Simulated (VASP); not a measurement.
# SrO (Fm-3m) in VASP: elastic constants with PBEsol

Aim: the elastic constants of SrO with PBEsol.

Everything below comes from runs of VASP 6.6.1. Logs are shortened: lines on timing, memory, paths and dates and some standing lists are left out, and cuts for length are marked.

## (1) The cell of the first run

It takes space group Fm-3m (No. 225, cubic). Conventional cell: a = 5.123 Å, b = 5.123 Å, c = 5.123 Å, α = 90.00°, β = 90.00°, γ = 90.00°. Sr (site symmetry m-3m) has 6 O at 2.56 Å within 3.4 Å. Within 3.4 Å of O (site symmetry m-3m) lie 6 Sr at 2.56 Å.

## (2) Elastic constants, PBEsol

INCAR

```
SYSTEM = SrO
PREC = Accurate ; ENCUT = 600
EDIFF = 1E-8 ; ISMEAR = 0
SIGMA = 0.01 ; LREAL = .FALSE.
LASPH = .TRUE. ; NELM = 60
ALGO = Normal ; ISIF = 3
LWAVE = .FALSE. ; LCHARG = .FALSE.
GGA = PS ; IBRION = 6
NFREE = 2 ; POTIM = 0.015
NSW = 1
```

KPOINTS

```
Automatic mesh
0
G
  8 8 8
  0 0 0
```

POSCAR

```
SrO
1.0
    0.0000000000      2.5614442881      2.5614442881
    2.5614442881      0.0000000000      2.5614442881
    2.5614442881      2.5614442881      0.0000000000
Sr O
1 1
Direct
    0.5000000000      0.5000000000      0.5000000000
    0.0000000000      0.0000000000      0.0000000000
```

Potentials or basis: VASP PAW PBE potentials, release 64 (Sr_sv, O).

Run with:

```
cat potpaw_PBE.64/Sr_sv/POTCAR potpaw_PBE.64/O/POTCAR > POTCAR
mpirun -np 1 vasp_std > vasp.out
```

OUTCAR:

```text
SYSTEM = SrO
   PREC = Accurate
   ENCUT = 600
   EDIFF = 1E-8
   ISMEAR = 0
   LREAL = .FALSE.
   LASPH = .TRUE.
   NELM = 60
   ISIF = 3
   GGA = PS
   IBRION = 6
   NFREE = 2
   POTIM = 0.015
   NSW = 1

 ion  position               nearest neighbor table
   1  0.500  0.500  0.500-   2 2.56   2 2.56   2 2.56   2 2.56   2 2.56   2 2.56
   2  0.000  0.000  0.000-   1 2.56   1 2.56   1 2.56   1 2.56   1 2.56   1 2.56

  LATTYP: Found a face centered cubic cell.
 ALAT       =     5.1228885762

  Lattice vectors:

 A1 = (   0.0000000000,   2.5614442881,   2.5614442881)
 A2 = (   2.5614442881,   0.0000000000,   2.5614442881)
 A3 = (   2.5614442881,   2.5614442881,   0.0000000000)

Analysis of symmetry for initial positions (statically):
=====================================================================
 Subroutine PRICEL returns:
 Original cell was already a primitive cell.

 Routine SETGRP: Setting up the symmetry group for a
 face centered cubic supercell.

 Subroutine GETGRP returns: Found 48 space group operations
 (whereof 48 operations were pure point group operations)
 out of a pool of 48 trial point group operations.

The static configuration has the point symmetry O_h .

Analysis of symmetry for dynamics (positions and initial velocities):
=====================================================================
 Subroutine PRICEL returns:
 Original cell was already a primitive cell.

 Routine SETGRP: Setting up the symmetry group for a
 face centered cubic supercell.

 Subroutine GETGRP returns: Found 48 space group operations
 (whereof 48 operations were pure point group operations)
 out of a pool of 48 trial point group operations.

The dynamic configuration has the point symmetry O_h .

 Subroutine INISYM returns: Found 48 space group operations
 (whereof 48 operations are pure point group operations),
[... 354 lines left out ...]
      8       1.5398      2.00000
      9       5.4427      0.00000
     10       7.7268      0.00000
     11       7.7277      0.00000
     12       7.7277      0.00000
[... 331 lines left out ...]
 k-point    24 :      -0.3750    0.2500    0.1250
  band No.  band energies     occupation
      1     -30.4856      2.00000
      2     -14.6935      2.00000
      3     -12.7132      2.00000
      4     -12.5434      2.00000
      5     -11.4708      2.00000
      6      -0.0844      2.00000
      7       0.6535      2.00000
      8       0.7383      2.00000
      9       7.8767      0.00000
     10       8.2297      0.00000
     11      10.9107      0.00000
     12      11.1109      0.00000

 [... further k-points ...]
[... 5 lines left out ...]
  --------------------------------------------------------------------------------------
  -------------------------------------------------------------------------------------
  Total        0.1172830      0.1114468      0.1114468      0.0000000      0.0000000      0.0000000
  in kB        5.5906301      5.3124325      5.3124325      0.0000000      0.0000000      0.0000000
  external PRESSURE =       5.4051650 kB  Pullay stress =       0.0000000 kB
[... 17 lines left out ...]
  FREE ENERGIE OF THE ION-ELECTRON SYSTEM (eV)
  ---------------------------------------------------
  free  energy   TOTEN  =       -12.6403738745 eV

  energy  without entropy=      -12.6403738745  energy(sigma->0) =      -12.64037387

 INTERNAL STRAIN TENSORS FROM STRAINED CELLS
 ============================================

 INTERNAL STRAIN TENSOR FOR ION    1 for displacements in x,y,z  (eV/Angst):
          X           Y           Z          XY          YZ          ZX
  --------------------------------------------------------------------------------
  x     0.00000    -0.00000     0.00000     0.00000     0.00000     0.00000
  y    -0.00000    -0.00000     0.00000     0.00000    -0.00000    -0.00000
  z     0.00000     0.00000     0.00000    -0.00000    -0.00000    -0.00000

 INTERNAL STRAIN TENSORS FROM DISPLACED ATOMS
 ============================================

 INTERNAL STRAIN TENSOR FOR ION    1 for displacements in x,y,z  (eV/Angst):
          X           Y           Z          XY          YZ          ZX
  --------------------------------------------------------------------------------
  x     0.00000     0.00000     0.00000     0.00000     0.00000     0.00000
  y     0.00000     0.00000     0.00000     0.00000     0.00000     0.00000
  z     0.00000     0.00000     0.00000     0.00000     0.00000     0.00000

 INTERNAL STRAIN TENSOR FOR ION    2 for displacements in x,y,z  (eV/Angst):
          X           Y           Z          XY          YZ          ZX
  --------------------------------------------------------------------------------
  x     0.00000     0.00000     0.00000     0.00000     0.00000     0.00000
  y     0.00000     0.00000     0.00000     0.00000     0.00000     0.00000
  z     0.00000     0.00000     0.00000     0.00000     0.00000     0.00000

 Eigenvectors and eigenvalues of the dynamical matrix
 ----------------------------------------------------

   1 f  =    6.287264 THz    39.504043 2PiTHz  209.720542 cm-1    26.002022 meV
             X         Y         Z           dx          dy          dz
      2.561444  2.561444  2.561444     0.393406    0.000000   -0.000000
      0.000000  0.000000  0.000000    -0.919365   -0.000000   -0.000000
[... 21 lines left out ...]
   6 f/i=    0.003112 THz     0.019553 2PiTHz    0.103805 cm-1     0.012870 meV
             X         Y         Z           dx          dy          dz
      2.561444  2.561444  2.561444    -0.008263    0.354057    0.848414
      0.000000  0.000000  0.000000    -0.003536    0.151505    0.363045

--------------------------------------------------------------------------------------------------------

 ELASTIC MODULI CONTR FROM IONIC RELAXATION (kBar)
 Direction    XX          YY          ZZ          XY          YZ          ZX
 --------------------------------------------------------------------------------
 XX           0.0000      0.0000      0.0000      0.0000      0.0000      0.0000
 YY           0.0000      0.0000      0.0000      0.0000      0.0000      0.0000
 ZZ           0.0000      0.0000      0.0000      0.0000      0.0000      0.0000
 XY           0.0000      0.0000      0.0000      0.0000      0.0000      0.0000
 YZ           0.0000      0.0000      0.0000      0.0000      0.0000      0.0000
 ZX           0.0000      0.0000      0.0000      0.0000      0.0000      0.0000
 --------------------------------------------------------------------------------

 TOTAL ELASTIC MODULI (kBar)
 Direction    XX          YY          ZZ          XY          YZ          ZX
 --------------------------------------------------------------------------------
 XX        1907.2345    479.7485    479.7485     -0.0000      0.0000     -0.0000
 YY         479.7485   1907.2345    479.7485     -0.0000      0.0000      0.0000
 ZZ         479.7485    479.7485   1907.2345      0.0000      0.0000     -0.0000
 XY          -0.0000     -0.0000      0.0000    545.2367      0.0000      0.0000
 YZ           0.0000      0.0000      0.0000      0.0000    545.2367      0.0000
 ZX          -0.0000      0.0000     -0.0000      0.0000      0.0000    545.2367
 --------------------------------------------------------------------------------
```

OSZICAR:

```text
N       E                     dE             d eps       ncg     rms          rms(c)
DAV:   1     0.711727898173E+02    0.71173E+02   -0.89139E+03   696   0.140E+03
[... 201 lines left out ...]
DAV:   2    -0.126408105207E+02   -0.21619E-02   -0.30674E-02  1764   0.140E+00    0.282E-01
DAV:   3    -0.126403827590E+02    0.42776E-03   -0.13260E-03  1728   0.346E-01    0.991E-02
DAV:   4    -0.126403768985E+02    0.58604E-05   -0.28118E-04  1708   0.150E-01    0.259E-02
DAV:   5    -0.126403751031E+02    0.17954E-05   -0.19489E-05  1640   0.404E-02    0.164E-02
DAV:   6    -0.126403739185E+02    0.11846E-05   -0.49618E-06  1672   0.265E-02    0.525E-03
DAV:   7    -0.126403738717E+02    0.46779E-07   -0.11324E-06  1728   0.976E-03    0.162E-03
DAV:   8    -0.126403738745E+02   -0.27128E-08   -0.54542E-08  1652   0.231E-03
  17 F= -.12640374E+02 E0= -.12640374E+02  d E =-.728649E-43
```

Wall time 5 min (1 thread of Intel Xeon 6975P-C (Granite Rapids), shared host); peak memory 0.29 GiB.

Results:

```yaml
Elastic_constants_C11_C12_C44: 191, 49, 55 GPa
Voigt_bulk_modulus: 96 GPa
Highest_phonon_frequency_at_Γ_LO-TO_splitting_left_out: 210 cm⁻¹
```

Phonon frequencies in cm⁻¹ (negative: imaginary):
```tsv
q point	frequencies
(0.000, 0.000, 0.000)	0 0 0 210 210 210
```

Elastic tensor in Voigt notation (GPa, in the Cartesian axes of the cell as first typed):
```
191  49  49   0   0   0
 49 191  49   0   0   0
 49  49 191   0   0   0
  0   0   0  55   0   0
  0   0   0   0  55   0
  0   0   0   0   0  55
```

Clamped-ion elastic tensor (GPa):
```
191  49  49   0   0   0
 49 191  49   0   0   0
 49  49 191   0   0   0
  0   0   0  55   0   0
  0   0   0   0  55   0
  0   0   0   0   0  55
```

Note on the elastic constants: the cell is under a pressure of 0.53 GPa, the mean of the first three numbers on OUTCAR's first "in kB" line. That line isn't among those quoted here. With IBRION = 6, VASP's tables follow a convention in which the nine constants of the upper-left block (C11, C12, …, C33) lack the cell's pressure, while stability, moduli and sound speeds follow from the slopes of stress against strain, which include it. So 0.53 GPa was added to those nine, and the others, such as C44, are unchanged. The table in the OUTCAR excerpt is as VASP printed it.

Caveat: the PAW data sets were made with another functional, which shifts forces and pressure a little.
